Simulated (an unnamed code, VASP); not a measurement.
MgAl2Cl2: VASP beside the unnamed code

```
Al Cl Mg
1.0
     4.02078    0.00000    0.00000
    -2.01039    3.48210    0.00000
     0.00000    0.00000    6.92594
Al Cl Mg
2 2 1
Direct
  0.33333 0.66667 0.37730
  0.66667 0.33333 0.62270
  0.33333 0.66667 0.73460
  0.66667 0.33333 0.26540
  0.00000 0.00000 0.00000
```

Alike in both runs: task relaxation of cell and atoms; functional PBE; k mesh 5 × 5 × 3; no spin polarisation.

|  | VASP | unnamed code |
| --- | --- | --- |
| version | VASP 6.6.1 | unnamed code |
| potentials or method | VASP PAW PBE potentials, release 64 (Al, Cl, Mg), cutoff 600 eV | PAW plane waves |
| occupations | tetrahedron | tetrahedron-uncorrected |
| valence electrons in the cell | 22 | 30 |

|  | VASP | unnamed code | unnamed code less VASP |
| --- | --- | --- | --- |
| gap on the k mesh at the Fermi level, each at its own relaxed structure (eV) | none | none | - |
| relaxed volume (Å³/atom) | 25.29 | 28.52 | +3.229 |
| relaxed cell length with the largest relative difference (Å) | 11.765 | 9.127 | -2.6380 |

A gap of «none» marks a metal or a gap that the smearing closes. VASP's potentials hold 22 valence electrons a cell and the unnamed code's 30, so a difference there can come from the potentials and not from the codes. The unnamed code's warnings: band table not solved further, forces under tetrahedra, structure snapped to symmetry.

The k mesh is coarse, so the values compare programs but aren't converged. Noted on VASP's run: the volume moved by over 15 %.
